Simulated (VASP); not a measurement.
Set up this calculation in VASP 6.6.1, as the native input.

```yaml
Task: single point
Functional: PBE
Dispersion: D3(BJ)
Potentials_or_basis: VASP PAW PBE potentials, release 64 (Pt, Te)
Cutoff: 400 eV
k_mesh: 9 × 9 × 1
Occupations: gaussian, width 0.02 eV
Spin: no spin polarisation
Dipole_correction: yes
Further_INCAR_settings: ALGO = Normal; EDIFF = 1e-06; NBANDS = 18; NELMDL = -8
```

The structure of Te2Pt lies in POSCAR:

```
Te2Pt
1.0
    4.0530000000      0.0000000000      0.0000000000
   -2.0265000000      3.5100009615      0.0000000000
    0.0000000000      0.0000000000     32.0000000000
Pt Te
1 2
Direct
    0.0000000000      0.0000000000      0.5000000000
    0.3333333333      0.6666666667      0.5428750000
    0.6666666667      0.3333333333      0.4571250000
```

These files were run (other wordings do the same):

INCAR

```
PREC = Accurate
ENCUT = 400
EDIFF = 1E-6
ISMEAR = 0
SIGMA = 0.02
LREAL = F
LASPH = T
NELM = 120
ALGO = Normal
ISIF = 2
LWAVE = F
LCHARG = T
LDIPOL = T
IDIPOL = 3
DIPOL = 0.5 0.5 0.500
GGA = PE
IVDW = 12
LELF = T
LVHAR = T
LVACPOTAV = T
NBANDS = 18
GGA_COMPAT = F
NELMDL = -8
```

KPOINTS

```
Automatic mesh
0
Gamma
  9 9 1
```

Potentials or basis: VASP PAW PBE potentials, release 64 (Pt, Te).

Run with:

```bash
$ cat potpaw_PBE.64/Pt/POTCAR potpaw_PBE.64/Te/POTCAR > POTCAR
$ mpirun -np 1 vasp_std > vasp.out
```

Results of the run:

The largest force is 0.066 eV/Å. The band gap on the k mesh is 0.78 eV (least direct gap 0.96 eV) and the dispersion energy per atom is -0.334 eV. The ionisation potential of the upper face is 4.85 eV.

Caveat: spin-orbit coupling is left out, which moves the levels of the heavy elements.

It took 2.3 min on 1 thread of Intel Xeon 8481C, on a shared host, peak memory 0.45 GiB.
